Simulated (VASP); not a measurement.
Co, 2 atoms in the cell. It takes space group P6_3/mmc (No. 194, hexagonal). The conventional cell has a = 2.456 Å, b = 2.456 Å, c = 3.968 Å, α = 90.00°, β = 90.00°, γ = 120.00°. Co (site symmetry -6m2) has 12 Co at 2.44 to 2.46 Å within 3.2 Å. 

* Program: VASP 6.6.1
* Task: single point
* Functional: PBEsol
* Potentials or basis: VASP PAW PBE potentials, release 64 (Co_sv)
* Cutoff: 690 eV
* k mesh: 21 × 21 × 10
* Occupations: gaussian, width 0.1 eV
* Spin: collinear spin, ferromagnetic start
* Starting moments: [1.78, 1.78] μB
* Dipole correction: no
* Further INCAR settings: ALGO = Normal; EDIFF = 1e-06; NBANDS = 28

Potentials or basis: VASP PAW PBE potentials, release 64 (Co_sv).

The run is started by

```sh
$ cat potpaw_PBE.64/Co_sv/POTCAR > POTCAR
$ mpirun -np 1 vasp_std > vasp.out
```

Hardware: 1 thread of Intel(R) Xeon(R) Platinum 8488C (Sapphire Rapids), on a shared host.

Question: Estimate the wall time of this run.

Answer: It took 4.2 min on 1 thread of Intel(R) Xeon(R) Platinum 8488C (Sapphire Rapids) (shared host), peak memory 0.42 GiB. Counts: scf iterations 13, k points 288.
